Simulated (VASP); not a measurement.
B2Pb:

```
Pb B
1.0
     0.00000    3.89907    0.00000
     3.89907    0.00000    0.00000
     1.94953    1.94953   -6.09290
Pb B
2 4
Direct
  0.87500 0.12500 0.75000
  0.12500 0.87500 0.25000
  0.54103 0.29103 0.41794
  0.29103 0.54103 0.91794
  0.45897 0.70897 0.58206
  0.70897 0.45897 0.08206
```

* Program: VASP 6.6.1
* Task: relaxation of the atoms
* Functional: PBE
* Potentials or basis: VASP PAW PBE potentials, release 64 (Pb_d, B)
* Cutoff: 450 eV
* k mesh: 7 × 7 × 7
* Occupations: fermi-dirac, width 0.1 eV
* Spin: no spin polarisation

At the start: pressure -10.9 GPa; volume 15.44 Å³/atom.

Question: Where does the relaxation end?

Answer: Over 7 steps the energy falls by 45.7 meV/atom at a fixed cell; space group I4_1/amd (No. 141, to 0.1 Å) before and after.

The path:
```tsv
step	energy change (eV)	largest force (eV/Å)	pressure (GPa)
1	0.0000	0.8253	-10.87
2	-0.1231	0.7089	-10.52
3	-0.2583	0.3444	-7.61
4	-0.2697	0.1568	-8.96
5	-0.2740	0.0212	-8.59
6	-0.2740	0.0111	-8.51
7	-0.2741	0.0010	-8.53
```

Final structure:
```yaml
crystal:
  lattice:
    - [0.00000, 3.89907, 0.00000]
    - [3.89907, 0.00000, 0.00000]
    - [1.94953, 1.94953, -6.09290]
  atoms:
    - { symbol: Pb, position: [0.87500, 0.12500, 0.75000] }
    - { symbol: Pb, position: [0.12500, 0.87500, 0.25000] }
    - { symbol: B, position: [0.55172, 0.30172, 0.39657] }
    - { symbol: B, position: [0.30172, 0.55172, 0.89657] }
    - { symbol: B, position: [0.44828, 0.69828, 0.60343] }
    - { symbol: B, position: [0.69828, 0.44828, 0.10343] }
```

Time and hardware: a run of the PBE relaxation behind this (6 atoms in its input) took 2.9 min on one MPI rank of AMD EPYC 9R45 (Zen 5). Command: `mpirun -np 1 vasp_std > vasp.out`. The host was shared with other jobs, which can slow a run.
